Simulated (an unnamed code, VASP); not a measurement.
One calculation of Te2Mo, two programs

```
Mo Te
1.0
     3.47129    0.00000    0.00000
    -1.73564    3.00622    0.00000
     0.00000    0.00000   13.89314
Mo Te
2 4
Direct
  0.33333 0.66667 0.25000
  0.66667 0.33333 0.75000
  0.66667 0.33333 0.38060
  0.66667 0.33333 0.11940
  0.33333 0.66667 0.88060
  0.33333 0.66667 0.61940
```

Change from the starting cell: hydrostatic strain -2.0%.

Alike in both runs: task single point; functional r2SCAN; k mesh 12 × 12 × 2; no spin polarisation.

|  | VASP | unnamed code |
| --- | --- | --- |
| version | VASP 6.6.1 | unnamed code |
| potentials or method | VASP PAW PBE potentials, release 64 (Mo_sv, Te) | plane waves, PAW |
| plane-wave cutoff (eV) | 520 | 500 |
| occupations | gaussian, width 0.01 eV | fixed |
| valence electrons in the cell | 52 | 92 |

|  | VASP | unnamed code | unnamed code less VASP |
| --- | --- | --- | --- |
| gap on the k mesh at the Fermi level (eV) | 0.87 | 0.87 | -0.002 |
| pressure (GPa) | 4.6 | 4.5 | -0.12 |
| traceless stress, the component that is largest in VASP (GPa) | -1.41 | -1.47 | -0.059 |
| rms of the force components (eV/Å) | 0.005 | 0.017 | +0.0125 |

VASP's potentials were made for PBE, not for r2SCAN. Atom by atom the forces differ by 0.012 eV/Å (rms over components). VASP's potentials hold 52 valence electrons a cell and the unnamed code's 92, so a difference there can come from the potentials and not from the codes.

Spin-orbit coupling is off throughout.

Run times:

|  | VASP | unnamed code |
| --- | --- | --- |
| wall time | not given | 15 s |
| run on | 1 core | 2 threads |
| processor | AMD EPYC 9R45 (Zen 5) | AMD EPYC 7R13 (Zen 3) |
| launch command | `mpirun -np 1 vasp_std > vasp.out` | `dft run input.yaml --threads 2 --pin off --max-ram 29491MiB --backend cpu --events-out ev --progress --plain --runs-dir out` |

Each run was timed once on a shared host, so it is rough. A time includes anything else that the run computed. The unnamed code was a development build. These times show the scale of the cost.
